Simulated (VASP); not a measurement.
# BaSrTi2O6 (P4/mmm) in VASP: settings compared

BaSrTi2O6 is run at these levels: PBEsol, r2SCAN; tasks: single point.

All numbers are computed with VASP 6.6.1; they aren't measurements. Logs are shortened: lines on timing, memory, paths and dates and some standing lists are left out, and cuts for length are marked.

## 1. The cell of the first run

The structure is tetragonal, space group P4/mmm (No. 123). Conventional cell: a = 3.931 Å, b = 3.931 Å, c = 7.859 Å, α = 90.00°, β = 90.00°, γ = 90.00°. Sr (site symmetry 4/mmm) has 12 O at 2.74 to 2.78 Å and 8 Ti at 3.38 Å within 3.6 Å. Ti (site symmetry 4mm) has 6 O at 1.93 to 2.00 Å within 2.6 Å. O (site symmetry 2mm) has 2 Ti at 1.97 Å within 2.6 Å. O (site symmetry 4/mmm) has 2 Ti at 1.93 Å within 2.6 Å. Within 2.9 Å of O (site symmetry 4/mmm) lie 2 Ti at 2.00 Å and 4 Ba at 2.78 Å and 8 O at 2.82 Å. Within 3.7 Å of Ba (site symmetry 4/mmm) lie 12 O at 2.78 to 2.82 Å and 8 Ti at 3.42 Å.

## 2. Single point, PBEsol

Input file INCAR:

```
ALGO = Normal ; EDIFF = 1E-7
ENCUT = 520 ; GGA = PS
ISIF = 2 ; ISMEAR = -1
LASPH = T ; LCHARG = T
LELF = T ; LREAL = F
LVHAR = T ; LWAVE = F
NBANDS = 51 ; NELM = 100
PREC = Accurate ; SIGMA = 0.02
```

Input file KPOINTS:

```
k-points
0
Gamma
  6 6 4
```

Input file POSCAR:

```
BaSrTi2O6
1.0
    3.9313896617      0.0000000000      0.0000000000
    0.0000000000      3.9313896617      0.0000000000
    0.0000000000      0.0000000000      7.8585839652
Sr Ti O Ba
1 2 6 1
Direct
    0.0000000000      0.0000000000      0.0000000000
    0.5000000000      0.5000000000      0.2454945749
    0.5000000000      0.5000000000      0.7545054251
    0.0000000000      0.5000000000      0.2423593621
    0.5000000000      0.0000000000      0.2423593621
    0.5000000000      0.5000000000      0.0000000000
    0.0000000000      0.5000000000      0.7576406379
    0.5000000000      0.0000000000      0.7576406379
    0.5000000000      0.5000000000      0.5000000000
    0.0000000000      0.0000000000      0.5000000000
```

Potentials or basis: VASP PAW PBE potentials, release 64 (Sr_sv, Ti_sv, O, Ba_sv).

Started as:

```sh
$ cat potpaw_PBE.64/Sr_sv/POTCAR potpaw_PBE.64/Ti_sv/POTCAR potpaw_PBE.64/O/POTCAR potpaw_PBE.64/Ba_sv/POTCAR > POTCAR
$ mpirun -np 1 vasp_std > vasp.out
```

OUTCAR:

```text
EDIFF = 1E-7
   ENCUT = 520
   GGA = PS
   ISIF = 2
   ISMEAR = -1
   LASPH = T
   LREAL = F
   NELM = 100
   PREC = Accurate

 ion  position               nearest neighbor table
   1  0.000  0.000  0.000-   4 2.74   5 2.74   7 2.74   8 2.74   4 2.74   7 2.74   5 2.74   8 2.74
                             6 2.78   6 2.78   6 2.78   6 2.78   2 3.38   3 3.38   3 3.38   3 3.38
   2  0.500  0.500  0.245-   6 1.93   5 1.97   4 1.97   5 1.97   4 1.97   9 2.00   1 3.38   1 3.38
                             1 3.38   1 3.38  10 3.42  10 3.42  10 3.42  10 3.42
   3  0.500  0.500  0.755-   6 1.93   7 1.97   8 1.97   8 1.97   7 1.97   9 2.00   1 3.38   1 3.38
                             1 3.38   1 3.38  10 3.42  10 3.42  10 3.42  10 3.42
   4  0.000  0.500  0.242-   2 1.97   2 1.97   1 2.74   1 2.74  10 2.82  10 2.82
   5  0.500  0.000  0.242-   2 1.97   2 1.97   1 2.74   1 2.74  10 2.82  10 2.82
   6  0.500  0.500  0.000-   2 1.93   3 1.93   1 2.78   1 2.78   1 2.78   1 2.78
   7  0.000  0.500  0.758-   3 1.97   3 1.97   1 2.74   1 2.74  10 2.82  10 2.82
   8  0.500  0.000  0.758-   3 1.97   3 1.97   1 2.74   1 2.74  10 2.82  10 2.82
   9  0.500  0.500  0.500-   2 2.00   3 2.00  10 2.78  10 2.78  10 2.78  10 2.78
  10  0.000  0.000  0.500-   9 2.78   9 2.78   9 2.78   9 2.78   4 2.82   4 2.82   7 2.82   5 2.82
                             5 2.82   8 2.82   7 2.82   8 2.82   2 3.42   3 3.42   3 3.42   3 3.42

  LATTYP: Found a simple tetragonal cell.
 ALAT       =     3.9313896617
 C/A-ratio  =     1.9989328562

  Lattice vectors:

 A1 = (   3.9313896617,   0.0000000000,   0.0000000000)
 A2 = (   0.0000000000,   3.9313896617,   0.0000000000)
 A3 = (   0.0000000000,   0.0000000000,   7.8585839652)

Analysis of symmetry for initial positions (statically):
=====================================================================
 Subroutine PRICEL returns:
 Original cell was already a primitive cell.

 Routine SETGRP: Setting up the symmetry group for a
 simple tetragonal supercell.

 Subroutine GETGRP returns: Found 16 space group operations
 (whereof 16 operations were pure point group operations)
 out of a pool of 16 trial point group operations.

The static configuration has the point symmetry D_4h.

Analysis of symmetry for dynamics (positions and initial velocities):
=====================================================================
 Subroutine PRICEL returns:
 Original cell was already a primitive cell.

 Routine SETGRP: Setting up the symmetry group for a
 simple tetragonal supercell.

[... 128 lines left out ...]
   POTIM  = 0.5000    time-step for ionic-motion
   TEBEG  =    0.0;   TEEND  =   0.0 temperature during run
   PSTRESS=    0.0 pullay stress
   NELECT =      80.0000    total number of electrons
   NUPDOWN=      -1.0000    fix difference up-down
   EMIN   =  10.00;   EMAX   =-10.00  energy-range for DOS
   EFERMI =   0.00;   METHOD = LEGACY
   ISMEAR =    -1;   SIGMA  =   0.02  broadening in eV -4-tet -1-fermi 0-gaus
   EFERMI_NEDOS =   21; number of points for ismear=-14 and -15
   IALGO  =     38    algorithm
   IMIX   =      4    mixing-type and parameters
     AMIX     =   0.40;   BMIX     =  1.00
     AMIX_MAG =   1.60;   BMIX_MAG =  1.00
  volume/ion in A,a.u.               =      12.15        81.97
  Fermi-wavevector in a.u.,A,eV,Ry     =   1.424380  2.691689 27.604311  2.028860
  Thomas-Fermi vector in A             =   2.544878
   LORBIT       =      0    0 simple, 1 ext, 2 COOP (PROOUT), +10 PAW based schemes
   GGA     = PS    functional components
   LHFCALC =     F    Hartree Fock is set to
   AEXX    =    0.0000 exact exchange contribution
   IVDW    =     0    specifies the selected vdW correction
   LEPSILON=     F    determine dielectric tensor
   LRPA    =     F    only Hartree local field effects (RPA)
 non-spin polarized calculation
  energy-cutoff  :      520.00
  volume of cell :      121.46
 maximum number of plane-waves:      3301
 NGX is ok and might be reduce to    30

 number of electron      79.9999992 magnetization

 Free energy of the ion-electron system (eV)
  ---------------------------------------------------
  ext. energy  EPLUGINS =         0.00000000
  ---------------------------------------------------
  free energy    TOTEN  =       -83.98534895 eV

  energy without entropy =      -83.98534895  energy(sigma->0) =      -83.98534895

 E-fermi :   4.6098     XC(G=0): -11.6237

 val. band max:        3.9991294259   @ k =   0.5000   0.5000   0.0000
 cond. band min:       5.7781256508   @ k =   0.0000   0.0000   0.0000
 fundamental gap:      1.7789962249
 Fermi energy:         4.6097607851

 k-point     1 :       0.0000    0.0000    0.0000
  band No.  band energies     occupation
      1     -52.2171      2.00000
      2     -52.2156      2.00000
      3     -28.6796      2.00000
      4     -28.5731      2.00000
      5     -28.5695      2.00000
      6     -28.5695      2.00000
[... 1285 lines left out ...]
     50      11.3390      0.00000
     51      11.5710      0.00000

 [... further k-points ...]

------------------------ aborting loop because EDIFF is reached ----------------------------------------

  FORCE on cell =-STRESS in cart. coord.  units (eV):
  Direction    XX          YY          ZZ          XY          YZ          ZX
  --------------------------------------------------------------------------------------
  -------------------------------------------------------------------------------------
  Total        1.0392821      1.0392821      1.0008056      0.0000000     -0.0000000      0.0000000
  in kB       13.7090554     13.7090554     13.2015163      0.0000000     -0.0000000      0.0000000
  external PRESSURE =      13.5398757 kB  Pullay stress =       0.0000000 kB

 VOLUME and BASIS-vectors are now :
 -----------------------------------------------------------------------------
  energy-cutoff  :      520.00
  volume of cell :      121.46
      direct lattice vectors                 reciprocal lattice vectors
     3.931389662  0.000000000  0.000000000     0.254362983  0.000000000  0.000000000
     0.000000000  3.931389662  0.000000000     0.000000000  0.254362983  0.000000000
     0.000000000  0.000000000  7.858583965     0.000000000  0.000000000  0.127249388

 POSITION                                       TOTAL-FORCE (eV/Angst)
 -----------------------------------------------------------------------------------
      0.00000      0.00000      0.00000         0.000000      0.000000     -0.000000
      1.96569      1.96569      1.92924         0.000000      0.000000     -0.012989
      1.96569      1.96569      5.92934         0.000000     -0.000000      0.012989
      0.00000      1.96569      1.90460         0.000000      0.000000     -0.043279
      1.96569      0.00000      1.90460         0.000000      0.000000     -0.043279
      1.96569      1.96569      0.00000         0.000000      0.000000     -0.000000
      0.00000      1.96569      5.95398        -0.000000      0.000000      0.043279
      1.96569      0.00000      5.95398         0.000000      0.000000      0.043279
      1.96569      1.96569      3.92929         0.000000      0.000000     -0.000000
      0.00000      0.00000      3.92929         0.000000      0.000000     -0.000000
 -----------------------------------------------------------------------------------
    total drift:                                0.000000      0.000000      0.000000

  FREE ENERGIE OF THE ION-ELECTRON SYSTEM (eV)
  ---------------------------------------------------
  free  energy   TOTEN  =       -83.9853489548 eV

  energy  without entropy=      -83.9853489548  energy(sigma->0) =      -83.98534895
```

Wall time 5.5 min (1 thread of Oxide Virtual Turin-like, shared host); peak memory 0.29 GiB.

What came out:

| Property | Result |
| --- | --- |
| Free energy | -83.9853 eV |
| Pressure | 1.4 GPa |
| Largest force | 0.043 eV/Å |
| Band gap on the k mesh | 1.78 eV (least direct gap 2.02 eV) |

Forces on the atoms (eV/Å):
```
Sr   0.000  0.000  0.000
Ti   0.000  0.000 -0.013
Ti   0.000  0.000  0.013
O    0.000  0.000 -0.043
O    0.000  0.000 -0.043
O    0.000  0.000  0.000
O    0.000  0.000  0.043
O    0.000  0.000  0.043
O    0.000  0.000  0.000
Ba   0.000  0.000  0.000
```

Caveat: the PAW data sets were made with another functional, which shifts forces and pressure a little; spin-orbit coupling is left out, which moves the levels of the heavy elements.

## 3. Single point, r2SCAN

This run uses another cell than the first one, of 12.33 Å³/atom.

Input file POSCAR:

```
BaSrTi2O6
1.0
    3.9513020058      0.0000000000      0.0000000000
    0.0000000000      3.9513020058      0.0000000000
    0.0000000000      0.0000000000      7.8992839027
Sr Ti O Ba
1 2 6 1
Direct
    0.0000000000      0.0000000000      0.0000000000
    0.5000000000      0.5000000000      0.2449527192
    0.5000000000      0.5000000000      0.7550472808
    0.0000000000      0.5000000000      0.2416949458
    0.5000000000      0.0000000000      0.2416949458
    0.5000000000      0.5000000000      0.0000000000
    0.0000000000      0.5000000000      0.7583050542
    0.5000000000      0.0000000000      0.7583050542
    0.5000000000      0.5000000000      0.5000000000
    0.0000000000      0.0000000000      0.5000000000
```

Input file INCAR.step1:

```
SYSTEM = BaSrTi2O6
PREC = Accurate ; ENCUT = 520
ISMEAR = -1 ; SIGMA = 0.02
LREAL = .FALSE. ; LASPH = .TRUE.
NELM = 100 ; NBANDS = 51
GGA = PE ; ALGO = Normal
EDIFF = 1E-4 ; LWAVE = .TRUE.
LCHARG = .FALSE.
```

Input file INCAR.step2:

```
SYSTEM = BaSrTi2O6
PREC = Accurate ; ENCUT = 520
EDIFF = 1E-6 ; ISMEAR = -1
SIGMA = 0.02 ; LREAL = .FALSE.
LASPH = .TRUE. ; NELM = 100
ALGO = Normal ; ISIF = 2
LWAVE = .FALSE. ; LCHARG = .TRUE.
METAGGA = R2SCAN ; LMIXTAU = .TRUE.
LELF = .TRUE. ; LVHAR = .TRUE.
NBANDS = 51 ; ISTART = 1
```

Input file KPOINTS:

```
regular mesh
0
G
  6 6 4
  0 0 0
```

Potentials or basis: VASP PAW PBE potentials, release 64 (Sr_sv, Ti_sv, O, Ba_sv).

Started as:

```sh
$ cat potpaw_PBE.64/Sr_sv/POTCAR potpaw_PBE.64/Ti_sv/POTCAR potpaw_PBE.64/O/POTCAR potpaw_PBE.64/Ba_sv/POTCAR > POTCAR
$ cp INCAR.step1 INCAR
$ mpirun -np 1 vasp_std > vasp.out
$ cp INCAR.step2 INCAR
$ mpirun -np 1 vasp_std > vasp.out
```

It took 18 min on 1 thread of Oxide Virtual Turin-like, shared host; peak memory 0.32 GiB.

Results (log left out):

| Item | Value |
| --- | --- |
| Free energy | -137.5495 eV |
| Pressure | 1.5 GPa |
| Largest force | 0.037 eV/Å |
| Band gap on the k mesh | 2.21 eV (least direct gap 2.46 eV) |

Forces in eV/Å, atoms in the order of the input:
```
Sr   0.000  0.000  0.000
Ti   0.000  0.000  0.006
Ti   0.000  0.000 -0.006
O    0.000  0.000 -0.037
O    0.000  0.000 -0.037
O    0.000  0.000  0.000
O    0.000  0.000  0.037
O    0.000  0.000  0.037
O    0.000  0.000  0.000
Ba   0.000  0.000  0.000
```

Levels at points of the mesh, in eV from the valence-band top:
| k point | band 38 | band 39 | band 40 | band 41 | band 42 | band 43 |
| --- | --- | --- | --- | --- | --- | --- |
| (0.00, 0.00, 0.00) | -0.28 | -0.27 | -0.27 | 2.21 | 2.21 | 2.21 |
| (0.50, 0.00, 0.00) | -0.76 | -0.76 | -0.09 | 2.37 | 4.02 | 4.02 |
| (0.50, 0.50, 0.00) | 0.00 | 0.00 | 0.00 | 4.03 | 4.03 | 4.49 |
| (0.00, 0.00, 0.50) | -0.59 | -0.54 | -0.54 | 2.28 | 2.29 | 3.14 |
| (0.50, 0.00, 0.50) | -1.20 | -0.70 | -0.47 | 3.19 | 3.33 | 4.02 |
| (0.50, 0.50, 0.50) | -0.52 | -0.06 | -0.04 | 4.33 | 4.33 | 4.33 |

Caveat: the PAW data sets were made with another functional, which shifts forces and pressure a little; spin-orbit coupling is left out, which moves the levels of the heavy elements. A k mesh can miss the band edges.
